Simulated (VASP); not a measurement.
# HgTe (P3_121) in VASP: single point with PBEsol

Aim: the single point of HgTe with PBEsol.

Everything below comes from runs of VASP 6.6.1. Logs are shortened: lines on timing, memory, paths and dates and some standing lists are left out, and cuts for length are marked.

## (1) The cell of the first run

It takes space group P3_121 (No. 152, trigonal). Conventional cell: a = 4.655 Å, b = 4.655 Å, c = 10.423 Å, α = 90.00°, β = 90.00°, γ = 120.00°. Within 3.7 Å of Hg (site symmetry 2) lie 6 Te at 2.72 to 3.69 Å. Te (site symmetry 2) has 6 Hg at 2.72 to 3.69 Å within 3.7 Å.

## (2) Single point, PBEsol

INCAR reads:

```
ALGO = Normal
EDIFF = 1E-6
ENCUT = 500
GGA = PS
GGA_COMPAT = F
ISIF = 2
ISMEAR = 0
LASPH = T
LCHARG = T
LELF = T
LREAL = F
LVHAR = T
LWAVE = F
NBANDS = 36
NELM = 120
PREC = Accurate
SIGMA = 0.01
```

KPOINTS reads:

```
k-points
0
Gamma
  4 4 2
```

POSCAR reads:

```
HgTe
1.0
    4.6554380000      0.0000000000      0.0000000000
   -2.3277190000      4.0317275737      0.0000000000
    0.0000000000      0.0000000000     10.4231890000
Hg Te
3 3
Direct
    0.3161420000      0.3161420000      0.0000000000
    0.0000000000      0.6838580000      0.6666666667
    0.6838580000      0.0000000000      0.3333333333
    0.4855710000      0.4855710000      0.5000000000
    0.0000000000      0.5144290000      0.1666666667
    0.5144290000      0.0000000000      0.8333333333
```

Potentials or basis: VASP PAW PBE potentials, release 64 (Hg, Te).

On the command line:

```
cat potpaw_PBE.64/Hg/POTCAR potpaw_PBE.64/Te/POTCAR > POTCAR
mpirun -np 1 vasp_std > vasp.out
```

OUTCAR:

```text
EDIFF = 1E-6
   ENCUT = 500
   GGA = PS
   ISIF = 2
   ISMEAR = 0
   LASPH = T
   LREAL = F
   NELM = 120
   PREC = Accurate

 ion  position               nearest neighbor table
   1  0.316  0.316  0.000-   6 2.72   5 2.72   6 3.33   5 3.33   5 3.69   6 3.69
   2  0.000  0.684  0.667-   6 2.72   4 2.72   6 3.33   4 3.33   6 3.69   4 3.69
   3  0.684  0.000  0.333-   5 2.72   4 2.72   5 3.33   4 3.33   5 3.69   4 3.69
   4  0.486  0.486  0.500-   3 2.72   2 2.72   3 3.33   2 3.33   2 3.69   3 3.69
   5  0.000  0.514  0.167-   3 2.72   1 2.72   3 3.33   1 3.33   3 3.69   1 3.69
   6  0.514  0.000  0.833-   2 2.72   1 2.72   2 3.33   1 3.33   2 3.69   1 3.69

  LATTYP: Found a hexagonal cell.
 ALAT       =     4.6554380000
 C/A-ratio  =     2.2389276798

  Lattice vectors:

 A1 = (   4.6554380000,   0.0000000000,   0.0000000000)
 A2 = (  -2.3277190000,   4.0317275737,   0.0000000000)
 A3 = (   0.0000000000,   0.0000000000,  10.4231890000)

Analysis of symmetry for initial positions (statically):
=====================================================================
 Subroutine PRICEL returns:
 Original cell was already a primitive cell.

 Routine SETGRP: Setting up the symmetry group for a
 hexagonal supercell.

 Subroutine GETGRP returns: Found  6 space group operations
 (whereof  2 operations were pure point group operations)
 out of a pool of 24 trial point group operations.

The static configuration has the point symmetry C_2 .
 The point group associated with its full space group is D_3 .

Analysis of symmetry for dynamics (positions and initial velocities):
=====================================================================
 Subroutine PRICEL returns:
 Original cell was already a primitive cell.

 Routine SETGRP: Setting up the symmetry group for a
 hexagonal supercell.

 Subroutine GETGRP returns: Found  6 space group operations
 (whereof  2 operations were pure point group operations)
 out of a pool of 24 trial point group operations.

The dynamic configuration has the point symmetry C_2 .
 The point group associated with its full space group is D_3 .

 Subroutine INISYM returns: Found  6 space group operations
 (whereof  2 operations are pure point group operations),
 and found     1 'primitive' translations

----------------------------------------------------------------------------------------

                                     Primitive cell

  volume of cell :     195.6376

  direct lattice vectors                    reciprocal lattice vectors
     4.655438000  0.000000000  0.000000000     0.214802560  0.124016316  0.000000000
    -2.327719000  4.031727574  0.000000000     0.000000000  0.248032632  0.000000000
     0.000000000  0.000000000 10.423189000     0.000000000  0.000000000  0.095939928

  length of vectors
     4.655438000  4.655438000 10.423189000     0.248032632  0.248032632  0.095939928

  position of ions in fractional coordinates (direct lattice)
     0.316142000  0.316142000  0.000000000
     0.000000000  0.683858000  0.666666667
     0.683858000  0.000000000  0.333333333
     0.485571000  0.485571000  0.500000000
     0.000000000  0.514429000  0.166666667
     0.514429000  0.000000000  0.833333333

  ion indices of the primitive-cell ions
   primitive index   ion index
                 1           1
                 2           2
                 3           3
                 4           4
                 5           5
                 6           6

----------------------------------------------------------------------------------------

 KPOINTS: k-points

Automatic generation of k-mesh.
 Grid dimensions read from file:
 generate k-points for:    4    4    2

 Generating k-lattice:

  Cartesian coordinates                     Fractional coordinates (reciprocal lattice)
     0.053700640  0.031004079  0.000000000     0.250000000  0.000000000  0.000000000
     0.000000000  0.062008158  0.000000000     0.000000000  0.250000000  0.000000000
     0.000000000  0.000000000  0.047969964     0.000000000  0.000000000  0.500000000

  Length of vectors
     0.062008158  0.062008158  0.047969964

  Shift w.r.t. Gamma in fractional coordinates (k-lattice)
     0.000000000  0.000000000  0.000000000

 Subroutine IBZKPT returns following result:
 ===========================================

 Found      8 irreducible k-points:

 Following reciprocal coordinates:
            Coordinates               Weight
  0.000000  0.000000  0.000000      1.000000
  0.250000  0.000000  0.000000      6.000000
  0.500000  0.000000  0.000000      3.000000
  0.250000  0.250000  0.000000      6.000000
  0.000000  0.000000  0.500000      1.000000
  0.250000  0.000000  0.500000      6.000000
  0.500000  0.000000  0.500000      3.000000
  0.250000  0.250000  0.500000      6.000000
   k-points           NKPTS =      8   k-points in BZ     NKDIM =      8   number of bands    NBANDS=     36
   number of dos      NEDOS =    301   number of ions     NIONS =      6
   total plane-waves  NPLWV = 103680
   dimension x,y,z NGX =    36 NGY =   36 NGZ =   80
   dimension x,y,z NGXF=    72 NGYF=   72 NGZF=  160
   ions per type =               3   3
   NGX,Y,Z   is equivalent  to a cutoff of  12.86, 12.86, 12.76 a.u.
   NGXF,Y,Z  is equivalent  to a cutoff of  25.71, 25.71, 25.52 a.u.
 SYSTEM =  unknown system
   PREC   = accura    normal or accurate (medium, high low for compatibility)
   ISTART =      0    job   : 0-new  1-cont  2-samecut
   ICHARG =      2    charge: 1-file 2-atom 10-const
   ISPIN  =      1    spin polarized calculation?
   LNONCOLLINEAR =      F non collinear calculations
   LSORBIT =      F    spin-orbit coupling
   LASPH  =      T    aspherical Exc in radial PAW
   ENCUT  =  500.0 eV  36.75 Ry    6.06 a.u.   8.49  8.49 19.00*2*pi/ulx,y,z
   NELM   =    120;   NELMIN=  2; NELMDL= -5     # of ELM steps
   EDIFF  = 0.1E-05   stopping-criterion for ELM
   LREAL  =      F    real-space projection
   EDIFFG = 0.1E-04   stopping-criterion for IOM
   NSW    =      0    number of steps for IOM
   IBRION =     -1    ionic relax: 0-MD 1-quasi-New 2-CG
   NFREE  =      0    steps in history (QN), initial steepest desc. (CG)
   ISIF   =      2    stress and relaxation
   ISYM   =      2    0-nonsym 1-usesym 2-fastsym
   POTIM  = 0.5000    time-step for ionic-motion
   TEBEG  =    0.0;   TEEND  =   0.0 temperature during run
   PSTRESS=    0.0 pullay stress
   NELECT =      54.0000    total number of electrons
   NUPDOWN=      -1.0000    fix difference up-down
   EMIN   =  10.00;   EMAX   =-10.00  energy-range for DOS
   EFERMI =   0.00;   METHOD = LEGACY
   ISMEAR =     0;   SIGMA  =   0.01  broadening in eV -4-tet -1-fermi 0-gaus
   EFERMI_NEDOS =   21; number of points for ismear=-14 and -15
   IALGO  =     38    algorithm
   IMIX   =      4    mixing-type and parameters
     AMIX     =   0.40;   BMIX     =  1.00
     AMIX_MAG =   1.60;   BMIX_MAG =  1.00
  volume/ion in A,a.u.               =      32.61       220.04
  Fermi-wavevector in a.u.,A,eV,Ry     =   1.065914  2.014284 15.458554  1.136172
  Thomas-Fermi vector in A             =   2.201481
   LORBIT       =      0    0 simple, 1 ext, 2 COOP (PROOUT), +10 PAW based schemes
   GGA     = PS    functional components
   LHFCALC =     F    Hartree Fock is set to
   AEXX    =    0.0000 exact exchange contribution
   IVDW    =     0    specifies the selected vdW correction
   LEPSILON=     F    determine dielectric tensor
   LRPA    =     F    only Hartree local field effects (RPA)
 non-spin polarized calculation
 Gauss-broadening in eV      SIGMA  =   0.01
  energy-cutoff  :      500.00
  volume of cell :      195.64
 maximum number of plane-waves:      5018
 NGX is ok and might be reduce to    36
   NGX = 17   NGY = 17   NGZ = 39

 number of electron      53.9999996 magnetization

 Free energy of the ion-electron system (eV)
  ---------------------------------------------------
  ext. energy  EPLUGINS =         0.00000000
  ---------------------------------------------------
  free energy    TOTEN  =       -12.72684818 eV

  energy without entropy =      -12.72684818  energy(sigma->0) =      -12.72684818

 E-fermi :   3.1933     XC(G=0):  -9.2856

 val. band max:        3.1084547226   @ k =   0.0000   0.0000   0.5000
 cond. band min:       3.6936099491   @ k =   0.0000   0.0000   0.0000
 fundamental gap:      0.5851552265
 Fermi energy:         3.1932783770

 k-point     1 :       0.0000    0.0000    0.0000
  band No.  band energies     occupation
      1      -8.8014      2.00000
      2      -7.9518      2.00000
      3      -7.9518      2.00000
      4      -4.1739      2.00000
      5      -4.1739      2.00000
      6      -3.9020      2.00000
[... 28 lines left out ...]
     35       7.5758      0.00000
     36       8.3177      0.00000

 k-point     2 :       0.2500    0.0000    0.0000
  band No.  band energies     occupation
      1      -8.5328      2.00000
      2      -7.9208      2.00000
      3      -7.8419      2.00000
      4      -4.2062      2.00000
      5      -4.1798      2.00000
      6      -3.8691      2.00000
[... 28 lines left out ...]
     35       8.0821      0.00000
     36       8.5450      0.00000

 k-point     3 :       0.5000    0.0000    0.0000
  band No.  band energies     occupation
      1      -8.1633      2.00000
      2      -7.9518      2.00000
      3      -7.7288      2.00000
      4      -4.1642      2.00000
      5      -4.1171      2.00000
      6      -3.8863      2.00000
[... 28 lines left out ...]
     35       8.8058      0.00000
     36       9.2270      0.00000

 k-point     4 :       0.2500    0.2500    0.0000
  band No.  band energies     occupation
      1      -8.1858      2.00000
      2      -7.8744      2.00000
      3      -7.7915      2.00000
      4      -4.1883      2.00000
      5      -4.1526      2.00000
      6      -3.7904      2.00000
[... 28 lines left out ...]
     35       8.7862      0.00000
     36       8.8471      0.00000

 k-point     5 :       0.0000    0.0000    0.5000
  band No.  band energies     occupation
      1      -8.5607      2.00000
      2      -8.5607      2.00000
      3      -7.5234      2.00000
      4      -4.5269      2.00000
      5      -3.9700      2.00000
      6      -3.9700      2.00000
[... 28 lines left out ...]
     35       7.7030      0.00000
     36       8.0939      0.00000

 k-point     6 :       0.2500    0.0000    0.5000
  band No.  band energies     occupation
      1      -8.3651      2.00000
      2      -8.3157      2.00000
      3      -7.5923      2.00000
      4      -4.4706      2.00000
      5      -3.9176      2.00000
      6      -3.8202      2.00000
[... 28 lines left out ...]
     35       8.0214      0.00000
     36       8.4916      0.00000

 k-point     7 :       0.5000    0.0000    0.5000
  band No.  band energies     occupation
      1      -8.1485      2.00000
      2      -7.9859      2.00000
      3      -7.7063      2.00000
      4      -4.4284      2.00000
      5      -3.9008      2.00000
      6      -3.8101      2.00000
[... 28 lines left out ...]
     35       8.8040      0.00000
     36       9.8263      0.00000

 k-point     8 :       0.2500    0.2500    0.5000
  band No.  band energies     occupation
      1      -8.1078      2.00000
      2      -8.0473      2.00000
      3      -7.6913      2.00000
      4      -4.4287      2.00000
      5      -3.8112      2.00000
      6      -3.7939      2.00000
[... 28 lines left out ...]
     35       8.4884      0.00000
     36       8.7334      0.00000

------------------------ aborting loop because EDIFF is reached ----------------------------------------

  FORCE on cell =-STRESS in cart. coord.  units (eV):
  Direction    XX          YY          ZZ          XY          YZ          ZX
  --------------------------------------------------------------------------------------
  -------------------------------------------------------------------------------------
  Total       -1.5329207     -1.5329207     -2.1878456      0.0000000     -0.0000000     -0.0000000
  in kB      -12.5538788    -12.5538788    -17.9173972      0.0000000     -0.0000000     -0.0000000
  external PRESSURE =     -14.3417183 kB  Pullay stress =       0.0000000 kB

 VOLUME and BASIS-vectors are now :
 -----------------------------------------------------------------------------
  energy-cutoff  :      500.00
  volume of cell :      195.64
      direct lattice vectors                 reciprocal lattice vectors
     4.655438000  0.000000000  0.000000000     0.214802560  0.124016316  0.000000000
    -2.327719000  4.031727574  0.000000000     0.000000000  0.248032632  0.000000000
     0.000000000  0.000000000 10.423189000     0.000000000  0.000000000  0.095939928

 POSITION                                       TOTAL-FORCE (eV/Angst)
 -----------------------------------------------------------------------------------
      0.73589      1.27460      0.00000         0.010030      0.017373     -0.000000
     -1.59183      2.75713      6.94879         0.010030     -0.017373     -0.000000
      3.18366      0.00000      3.47440        -0.020060      0.000000      0.000000
      1.13027      1.95769      5.21159        -0.007353     -0.012736     -0.000000
     -1.19745      2.07404      1.73720        -0.007353      0.012736     -0.000000
      2.39489      0.00000      8.68599         0.014707     -0.000000     -0.000000
 -----------------------------------------------------------------------------------
    total drift:                                0.000002      0.000003      0.000000

  FREE ENERGIE OF THE ION-ELECTRON SYSTEM (eV)
  ---------------------------------------------------
  free  energy   TOTEN  =       -12.7268481786 eV

  energy  without entropy=      -12.7268481786  energy(sigma->0) =      -12.72684818
```

Run time: 2 min. Hardware: 1 thread of Intel Xeon (Emerald Rapids), shared host; peak memory 0.32 GiB.

What came out:

```yaml
Free_energy: -12.7268 eV
Pressure: -1.4 GPa
Largest_force: 0.020 eV/Å
Band_gap_on_the_k_mesh: 0.59 eV (least direct gap 0.77 eV)
```

Forces on the atoms (eV/Å):
```
Hg   0.010  0.017  0.000
Hg   0.010 -0.017  0.000
Hg  -0.020  0.000  0.000
Te  -0.007 -0.013  0.000
Te  -0.007  0.013  0.000
Te   0.015  0.000  0.000
```

Caveat: the PAW data sets were made with another functional, which shifts forces and pressure a little; spin-orbit coupling is left out, which moves the levels of the heavy elements. A k mesh can miss the band edges.
